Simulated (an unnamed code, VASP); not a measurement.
## One calculation of TiB, two programs

Contents of INCAR:

```
SYSTEM = TiB
ALGO = Normal
EDIFF = 1E-7
EDIFFG = -0.001
ENCUT = 600
IBRION = 2
ISIF = 3
ISMEAR = -1
LASPH = .TRUE.
LCHARG = .FALSE.
LREAL = .FALSE.
LWAVE = .FALSE.
NELM = 80
NSW = 80
PREC = Accurate
SIGMA = 0.15
```

Contents of KPOINTS:

```
k-points
0
G
  16 16 16
  0 0 0
```

File POSCAR:

```
TiB
1.0
    0.0000000000      2.4288230800      2.4288230800
    2.4288230800      0.0000000000      2.4288230800
    2.4288230800      2.4288230800      0.0000000000
Ti B
1 1
Direct
    0.7500000000      0.7500000000      0.7500000000
    0.0000000000      0.0000000000      0.0000000000
```

Input for the unnamed code:

```yaml
crystal:
  lattice:
    - [0.0, 2.42882308, 2.42882308]
    - [2.42882308, 0.0, 2.42882308]
    - [2.42882308, 2.42882308, 0.0]
  atoms:
    - { symbol: Ti, position: [0.75, 0.75, 0.75] }
    - { symbol: B, position: [0.0, 0.0, 0.0] }
basis:
  ecutwfc: 420
kpoints:
  mp_grid: { grid: [16, 16, 16] }
hamiltonian:
  xc: lda
scf:
  occupations: { method: fermi_dirac, width: 0.15 }
output:
  forces: true
  stress: true
  eigenvalues: true
relax:
  adjacent_minimum: "off"
  f_tol: 0.001
  max_steps: 60
  cell: { stress_tol: 0.01 }
```

Alike in both runs: task relaxation of cell and atoms; functional LDA; k mesh 16 × 16 × 16; occupations fermi-dirac, width 0.15 eV; no spin polarisation.

|  | VASP | unnamed code |
| --- | --- | --- |
| version | VASP 6.6.1 | unnamed code |
| potentials or method | VASP PAW LDA potentials, release 64 (Ti_sv, B) | scalar-relativistic, plane waves, PAW |
| plane-wave cutoff (eV) | 600 | 420 |
| valence electrons in the cell | 15 | 15 |

The unnamed code gave:

```
gap on the k mesh at the Fermi level, each at its own relaxed structure (eV)  : none
relaxed volume (Å³/atom)                                                      : 14.38
relaxed length of the cell vector where the two differ most in proportion (Å) : 3.439
```

Estimate VASP's values.

gap on the k mesh at the Fermi level, each at its own relaxed structure (eV): none; relaxed volume (Å³/atom): 14.41; relaxed length of the cell vector where the two differ most in proportion (Å): 3.441.

LDA's correlation is that of Perdew and Zunger in VASP and of Perdew and Wang (1992) in the unnamed code. A gap of «none» marks a metal or a gap that the smearing closes.

Cost of the runs:

- unnamed code: 18 s of wall time on 1 thread of an Arm Neoverse V2, started by `dft run input.yaml --threads 1 --pin off --max-ram 3072MiB --backend cpu --events-out ev --progress --plain --runs-dir out`.

Each time is that of a single run on a shared host, so it is rough. The unnamed code's time covers its whole relaxation, of 4 steps. The unnamed code was a development build.
